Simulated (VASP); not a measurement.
# Si4Mo (Amm2) in VASP: relaxation of cell and atoms with PBE

Aim: the relaxation of cell and atoms of Si4Mo with PBE.

Program: VASP 6.6.1. These are calculated values, not measurements. Logs are shortened: lines on timing, memory, paths and dates and some standing lists are left out, and cuts for length are marked.

## Step 1: The cell of the first run

Symmetry: Amm2, No. 38, orthorhombic system. Conventional cell: a = 5.293 Å, b = 7.756 Å, c = 4.442 Å, α = 90.00°, β = 90.00°, γ = 90.00°. Si (site symmetry 1) has 3 Si at 1.89 to 2.43 Å within 2.5 Å. Mo (site symmetry mm2) has 12 Si at 2.94 to 3.37 Å within 3.9 Å.

The cell was generated, and may not be a known phase.

## Step 2: Relaxation of cell and atoms, PBE

INCAR reads:

```
PREC     = Accurate       # precision mode
ENCUT    = 500            # plane-wave cutoff, eV
EDIFF    = 1E-7           # SCF threshold, eV
ISMEAR   = 0              # smearing method
SIGMA    = 0.2            # smearing width, eV
LREAL    = False          # projectors in reciprocal space
LASPH    = True           # aspherical terms in the spheres
NELM     = 120            # most SCF steps
ALGO     = Normal         # electronic algorithm
ISIF     = 3              # what is computed and relaxed
LWAVE    = False          # write WAVECAR
LCHARG   = False          # write CHGCAR
GGA      = PE             # functional
IBRION   = 2              # ionic algorithm
NSW      = 36             # ionic steps
EDIFFG   = -0.08          # ionic threshold
GGA_COMPAT= False        
NELMIN   = 4
```

KPOINTS reads:

```
Automatic mesh
0
Gamma
  3 4 4
```

POSCAR reads:

```
Si4Mo
1.0
    5.2932574100      0.0000000000      0.0000000000
    0.0000000000      3.8777756000      2.2209036100
    0.0000000000     -3.8777756000      2.2209036100
Si Mo
4 1
Direct
    0.1782852400      0.2577596000      0.6305504500
    0.8217147600      0.6305504500      0.2577596000
    0.1782852400      0.6305504500      0.2577596000
    0.8217147600      0.2577596000      0.6305504500
    0.5000000000      0.8753615000      0.8753615000
```

Potentials or basis: VASP PAW PBE potentials, release 64 (Si, Mo_sv).

Run with:

```sh
$ cat potpaw_PBE.64/Si/POTCAR potpaw_PBE.64/Mo_sv/POTCAR > POTCAR
$ mpirun -np 1 vasp_std > vasp.out
```

OUTCAR:

```text
PREC = Accurate
   ENCUT = 500
   EDIFF = 1E-7
   ISMEAR = 0
   LREAL = False
   LASPH = True
   NELM = 120
   ISIF = 3
   GGA = PE
   IBRION = 2
   NSW = 36
   EDIFFG = -0.08
   NELMIN = 4

 ion  position               nearest neighbor table
   1  0.178  0.258  0.631-   4 1.89   3 2.43   3 2.43   3 2.89   5 2.94   5 2.98   2 3.08   2 3.08

   2  0.822  0.631  0.258-   3 1.89   4 2.43   4 2.43   4 2.89   5 2.94   5 2.98   1 3.08   1 3.08

   3  0.178  0.631  0.258-   2 1.89   1 2.43   1 2.43   1 2.89   5 2.94   5 2.98   4 3.08   4 3.08

   4  0.822  0.258  0.631-   1 1.89   2 2.43   2 2.43   2 2.89   5 2.94   5 2.98   3 3.08   3 3.08

   5  0.500  0.875  0.875-   2 2.94   3 2.94   1 2.94   4 2.94   1 2.98   2 2.98   3 2.98   4 2.98

  LATTYP: Found a base centered orthorhombic cell.
 ALAT       =     4.4418072200
 B/A-ratio  =     1.7460350744
 C/A-ratio  =     1.1916900369

  Lattice vectors:

 A1 = (   0.0000000000,   3.8777756000,   2.2209036100)
 A2 = (   0.0000000000,  -3.8777756000,   2.2209036100)
 A3 = (   5.2932574100,   0.0000000000,   0.0000000000)

Analysis of symmetry for initial positions (statically):
=====================================================================
 Subroutine PRICEL returns:
 Original cell was already a primitive cell.

 Routine SETGRP: Setting up the symmetry group for a
 base centered orthorhombic supercell.

 Subroutine GETGRP returns: Found  4 space group operations
 (whereof  4 operations were pure point group operations)
 out of a pool of  8 trial point group operations.

The static configuration has the point symmetry C_2v.

Analysis of symmetry for dynamics (positions and initial velocities):
=====================================================================
 Subroutine PRICEL returns:
 Original cell was already a primitive cell.

 Routine SETGRP: Setting up the symmetry group for a
 base centered orthorhombic supercell.

 Subroutine GETGRP returns: Found  4 space group operations
 (whereof  4 operations were pure point group operations)
 out of a pool of  8 trial point group operations.

The dynamic configuration has the point symmetry C_2v.

 Subroutine INISYM returns: Found  4 space group operations
 (whereof  4 operations are pure point group operations),
 and found     1 'primitive' translations

----------------------------------------------------------------------------------------

                                     Primitive cell

  volume of cell :      91.1728

  direct lattice vectors                    reciprocal lattice vectors
     5.293257410  0.000000000  0.000000000     0.188919586  0.000000000  0.000000000
     0.000000000  3.877775600  2.220903610     0.000000000  0.128939900  0.225133589
     0.000000000 -3.877775600  2.220903610     0.000000000 -0.128939900  0.225133589

  length of vectors
     5.293257410  4.468730966  4.468730966     0.188919586  0.259442924  0.259442924

  position of ions in fractional coordinates (direct lattice)
     0.178285240  0.257759600  0.630550450
     0.821714760  0.630550450  0.257759600
     0.178285240  0.630550450  0.257759600
     0.821714760  0.257759600  0.630550450
     0.500000000  0.875361500  0.875361500

  ion indices of the primitive-cell ions
   primitive index   ion index
                 1           1
                 2           2
                 3           3
                 4           4
                 5           5

----------------------------------------------------------------------------------------

 KPOINTS: Automatic mesh

Automatic generation of k-mesh.
 Grid dimensions read from file:
 generate k-points for:    3    4    4

 Generating k-lattice:

  Cartesian coordinates                     Fractional coordinates (reciprocal lattice)
     0.062973195  0.000000000  0.000000000     0.333333333  0.000000000  0.000000000
     0.000000000  0.032234975  0.056283397     0.000000000  0.250000000  0.000000000
     0.000000000 -0.032234975  0.056283397     0.000000000  0.000000000  0.250000000

  Length of vectors
     0.062973195  0.064860731  0.064860731

  Shift w.r.t. Gamma in fractional coordinates (k-lattice)
     0.000000000  0.000000000  0.000000000

 Subroutine IBZKPT returns following result:
 ===========================================

 Found     14 irreducible k-points:

 Following reciprocal coordinates:
            Coordinates               Weight
  0.000000  0.000000  0.000000      1.000000
  0.333333  0.000000  0.000000      2.000000
  0.000000  0.250000  0.000000      4.000000
  0.333333  0.250000  0.000000      8.000000
  0.000000  0.500000  0.000000      2.000000
  0.333333  0.500000  0.000000      4.000000
  0.000000  0.250000  0.250000      2.000000
  0.333333  0.250000  0.250000      4.000000
  0.000000  0.500000  0.250000      4.000000
  0.333333  0.500000  0.250000      8.000000
  0.000000 -0.250000  0.250000      2.000000
  0.333333 -0.250000  0.250000      4.000000
  0.000000  0.500000  0.500000      1.000000
  0.333333  0.500000  0.500000      2.000000
   k-points           NKPTS =     14   k-points in BZ     NKDIM =     14   number of bands    NBANDS=     19
   number of dos      NEDOS =    301   number of ions     NIONS =      5
   total plane-waves  NPLWV =  51840
   dimension x,y,z NGX =    40 NGY =   36 NGZ =   36
   dimension x,y,z NGXF=    80 NGYF=   72 NGZF=   72
   ions per type =               4   1
   NGX,Y,Z   is equivalent  to a cutoff of  12.56, 13.39, 13.39 a.u.
   NGXF,Y,Z  is equivalent  to a cutoff of  25.13, 26.79, 26.79 a.u.
 SYSTEM =  unknown system
   PREC   = accura    normal or accurate (medium, high low for compatibility)
   ISTART =      0    job   : 0-new  1-cont  2-samecut
   ICHARG =      2    charge: 1-file 2-atom 10-const
   ISPIN  =      1    spin polarized calculation?
   LNONCOLLINEAR =      F non collinear calculations
   LSORBIT =      F    spin-orbit coupling
   LASPH  =      T    aspherical Exc in radial PAW
   ENCUT  =  500.0 eV  36.75 Ry    6.06 a.u.   9.65  8.15  8.15*2*pi/ulx,y,z
   NELM   =    120;   NELMIN=  4; NELMDL= -5     # of ELM steps
   EDIFF  = 0.1E-06   stopping-criterion for ELM
   LREAL  =      F    real-space projection
   EDIFFG = -.8E-01   stopping-criterion for IOM
   NSW    =     36    number of steps for IOM
   IBRION =      2    ionic relax: 0-MD 1-quasi-New 2-CG
   NFREE  =      1    steps in history (QN), initial steepest desc. (CG)
   ISIF   =      3    stress and relaxation
   ISYM   =      2    0-nonsym 1-usesym 2-fastsym
   POTIM  = 0.5000    time-step for ionic-motion
   TEBEG  =    0.0;   TEEND  =   0.0 temperature during run
   PSTRESS=    0.0 pullay stress
   NELECT =      30.0000    total number of electrons
   NUPDOWN=      -1.0000    fix difference up-down
   EMIN   =  10.00;   EMAX   =-10.00  energy-range for DOS
   EFERMI =   0.00;   METHOD = LEGACY
   ISMEAR =     0;   SIGMA  =   0.20  broadening in eV -4-tet -1-fermi 0-gaus
   EFERMI_NEDOS =   21; number of points for ismear=-14 and -15
   IALGO  =     38    algorithm
   IMIX   =      4    mixing-type and parameters
     AMIX     =   0.40;   BMIX     =  1.00
     AMIX_MAG =   1.60;   BMIX_MAG =  1.00
  volume/ion in A,a.u.               =      18.23       123.05
  Fermi-wavevector in a.u.,A,eV,Ry     =   1.130213  2.135792 17.379815  1.277380
  Thomas-Fermi vector in A             =   2.266908
   LORBIT       =      0    0 simple, 1 ext, 2 COOP (PROOUT), +10 PAW based schemes
   GGA     = PE    functional components
   LHFCALC =     F    Hartree Fock is set to
   AEXX    =    0.0000 exact exchange contribution
   IVDW    =     0    specifies the selected vdW correction
   LEPSILON=     F    determine dielectric tensor
   LRPA    =     F    only Hartree local field effects (RPA)
 conjugate gradient relaxation of ions
 non-spin polarized calculation
 Gauss-broadening in eV      SIGMA  =   0.20
  energy-cutoff  :      500.00
  volume of cell :       91.17
 maximum number of plane-waves:      2328
 NGX is ok and might be reduce to    40

--------------------------------------- Ionic step        1  -------------------------------------------

 number of electron      30.0000003 magnetization

 Free energy of the ion-electron system (eV)
  ---------------------------------------------------
  ext. energy  EPLUGINS =         0.00000000
  ---------------------------------------------------
  free energy    TOTEN  =       -25.49871693 eV

  energy without entropy =      -25.38210886  energy(sigma->0) =      -25.44041289

------------------------ aborting loop because EDIFF is reached ----------------------------------------

  FORCE on cell =-STRESS in cart. coord.  units (eV):
  Direction    XX          YY          ZZ          XY          YZ          ZX
  --------------------------------------------------------------------------------------
  -------------------------------------------------------------------------------------
  Total       28.4548053    -10.9853305     -4.7823144      0.0000000      0.0000000      0.0000000
  in kB      500.0354652   -193.0448922    -84.0394722      0.0000000      0.0000000      0.0000000
  external PRESSURE =      74.3170336 kB  Pullay stress =       0.0000000 kB
[... 98 lines left out ...]
  FREE ENERGIE OF THE ION-ELECTRON SYSTEM (eV)
  ---------------------------------------------------
  free  energy   TOTEN  =       -29.3652917838 eV

  energy  without entropy=      -29.2675974714  energy(sigma->0) =      -29.31644463

 E-fermi :   6.6315     XC(G=0):  -9.8871

 val. band max:        6.5982687921   @ k =   0.3333   0.5000   0.2500
 cond. band min:       6.6323783241   @ k =   0.3333   0.2500   0.0000
 fundamental gap:      0.0341095320
 Fermi energy:         6.6314928836

 k-point     1 :       0.0000    0.0000    0.0000
  band No.  band energies     occupation
      1     -53.9052      2.00000
      2     -28.1748      2.00000
      3     -28.0180      2.00000
      4     -27.9999      2.00000
      5      -5.5140      2.00000
      6      -3.4858      2.00000
[... 11 lines left out ...]
     18       7.5645      0.00000
     19       7.9477      0.00000
[... 269 lines left out ...]
      3     -28.0318      2.00000
      4     -28.0269      2.00000
      5      -3.3898      2.00000
      6      -2.6546      2.00000
[... 11 lines left out ...]
     18       7.9260      0.00000
     19       9.7220      0.00000

[... ionic steps 4 to 11 ...]

--------------------------------------- Ionic step       12  -------------------------------------------

 number of electron      30.0000002 magnetization

------------------------ aborting loop because EDIFF is reached ----------------------------------------

  FORCE on cell =-STRESS in cart. coord.  units (eV):
  Direction    XX          YY          ZZ          XY          YZ          ZX
  --------------------------------------------------------------------------------------
  -------------------------------------------------------------------------------------
  Total       -0.6685094     -0.3353170     -0.1253077      0.0000000      0.0000000      0.0000000
  in kB      -13.4670290     -6.7549134     -2.5243055      0.0000000      0.0000000      0.0000000
  external PRESSURE =      -7.5820827 kB  Pullay stress =       0.0000000 kB
[... 63 lines left out ...]
  energy  without entropy=      -31.5304008171  energy(sigma->0) =      -31.55442094

--------------------------------------- Ionic step       14  -------------------------------------------

 number of electron      30.0000001 magnetization

 Free energy of the ion-electron system (eV)
  ---------------------------------------------------
  ext. energy  EPLUGINS =         0.00000000
  ---------------------------------------------------
  free energy    TOTEN  =       -31.58072252 eV

  energy without entropy =      -31.53540799  energy(sigma->0) =      -31.55806525

 E-fermi :   9.1527     XC(G=0): -11.1205

 val. band max:        9.0893675490   @ k =   0.0000  -0.2500   0.2500
 cond. band min:       9.2943702023   @ k =   0.0000   0.0000   0.0000
 fundamental gap:      0.2050026532
 Fermi energy:         9.1527010839

 k-point     1 :       0.0000    0.0000    0.0000
  band No.  band energies     occupation
      1     -51.3360      2.00000
      2     -25.5022      2.00000
      3     -25.4932      2.00000
      4     -25.4818      2.00000
      5      -3.7947      2.00000
      6       1.5046      2.00000
[... 11 lines left out ...]
     18      10.1039      0.00000
     19      10.5561      0.00000
[... 316 lines left out ...]
  FREE ENERGIE OF THE ION-ELECTRON SYSTEM (eV)
  ---------------------------------------------------
  free  energy   TOTEN  =       -31.5807225188 eV

  energy  without entropy=      -31.5354079870  energy(sigma->0) =      -31.55806525

 reached required accuracy - stopping structural energy minimisation
```

Run time: 8.1 min. Hardware: 1 thread of Intel Xeon 8481C, shared host; peak memory 0.24 GiB.

What came out:

- Free energy: -31.5807 eV
- Relaxed volume: 15.83 Å³/atom
- Relaxed cell: a = 4.938 Å, b = 4.196 Å, c = 4.196 Å, α = 114.46°, β = 90.00°, γ = 90.00°
- Space group after relaxing (to 0.1 Å): Amm2 (No. 38)
- Energy gained by relaxing: 1216.4 meV/atom
- Ionic steps: 14
- Pressure after relaxing: -0.1 GPa
- Largest force after relaxing: 0.042 eV/Å
- Band gap on the k mesh: zero (bands 15 and 16 overlap by 0.21 eV)

Forces on the atoms (eV/Å):
```
Si  -0.013  0.014 -0.011
Si   0.013 -0.014 -0.011
Si  -0.013 -0.014 -0.011
Si   0.013  0.014 -0.011
Mo   0.000  0.000  0.042
```

The path:
```
step  energy change (eV)  largest force (eV/Å)  pressure (GPa)  volume (Å³)
   1              0.0000               11.4976            7.43        91.17
   2             -3.8605                0.8997           -2.70        99.09
   3             -3.8666                0.8985           -3.14        99.01
   4             -3.8730                0.8974           -3.62        98.91
   5             -4.2317                1.2780          -12.71        95.78
   6             -4.4662                1.3178          -13.53        93.67
   7             -5.5937                1.0402            5.08        77.07
   8             -5.5948                1.0510            4.33        77.45
   9             -5.9801                0.5871            5.30        76.42
  10             -5.9879                0.7352            6.00        76.18
  11             -6.0376                0.2917           -4.32        81.71
  12             -6.0672                0.2852           -0.76        79.53
  13             -6.0797                0.1034           -0.36        79.29
  14             -6.0820                0.0422           -0.07        79.14
```

Final structure:
```yaml
crystal:
  lattice:
    - [4.93828, 0.00000, 0.00000]
    - [0.00000, 3.52825, 2.27109]
    - [0.00000, -3.52825, 2.27109]
  atoms:
    - { symbol: Si, position: [0.24290, 0.27105, 0.62448] }
    - { symbol: Si, position: [0.75710, 0.62448, 0.27105] }
    - { symbol: Si, position: [0.24290, 0.62448, 0.27105] }
    - { symbol: Si, position: [0.75710, 0.27105, 0.62448] }
    - { symbol: Mo, position: [0.50000, 0.86092, 0.86092] }
```

Levels at points of the mesh, in eV from the Fermi level:
```tsv
k point	band 11	band 12	band 13	band 14	band 15	band 16	band 17	band 18	band 19
(0.00, 0.00, 0.00)	-2.42	-1.84	-1.02	-0.41	0.14	0.28	0.41	0.95	1.40
(0.00, 0.50, 0.00)	-4.19	-2.91	-2.72	-1.15	-0.23	1.53	2.42	2.54	3.43
(0.00, 0.50, 0.50)	-4.24	-3.58	-2.82	-0.92	-0.70	1.07	2.08	2.08	3.59
```

Caveat: the k points lie up to 0.42 Å⁻¹ apart in the final cell; the relaxation stopped at a loose force limit of 0.08 eV/Å, so its end isn't a converged minimum.

The gap in the log of VASP goes by the Fermi energy; the results here count the filled bands.